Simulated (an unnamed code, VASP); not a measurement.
**Cu in VASP and in the unnamed code**

```xyz
1
Lattice="0.0000 1.8136 1.8136 1.8136 0.0000 1.8136 1.8136 1.8136 0.0000" Properties=species:S:1:pos:R:3 pbc="T T T"
Cu    0.0000    0.0000    0.0000
```

Alike in both runs: functional PBE; k mesh 10 × 10 × 10; occupations gaussian, width 0.1 eV; no spin polarisation.

The unnamed code relaxed the structure, and its values are those at the end. VASP's run is a single point on that final structure, the one shown.

```csv
,VASP,unnamed code
version,VASP 6.6.1,unnamed code
potentials or method,"VASP PAW PBE potentials, release 64 (Cu)","scalar-relativistic, plane waves, PAW"
plane-wave cutoff (eV),600,420
valence electrons in the cell,11,19
```

|  | VASP | unnamed code | unnamed code less VASP |
| --- | --- | --- | --- |
| gap on the k mesh at the Fermi level (eV) | none | none | - |
| pressure (GPa) | 1.2 | 0.3 | -0.84 |

A gap of «none» marks a metal or a gap that the smearing closes. With one functional, cell and mesh, what is left measures potentials, basis and numerics. VASP's potentials hold 11 valence electrons a cell and the unnamed code's 19, so a difference there can come from the potentials and not from the codes.

Run times:

- unnamed code: 0.67 s of wall time on 4 threads of an Intel Xeon 6975P-C (Granite Rapids), started by `dft run input.yaml --threads 4 --pin off --max-ram 12288MiB --backend cpu --events-out ev --progress --plain --runs-dir out`.

Each time is that of a single run on a host shared with other jobs, which can slow it. The unnamed code's time covers its whole relaxation, of 4 steps. The unnamed code was a development build. These times show the scale of the cost.
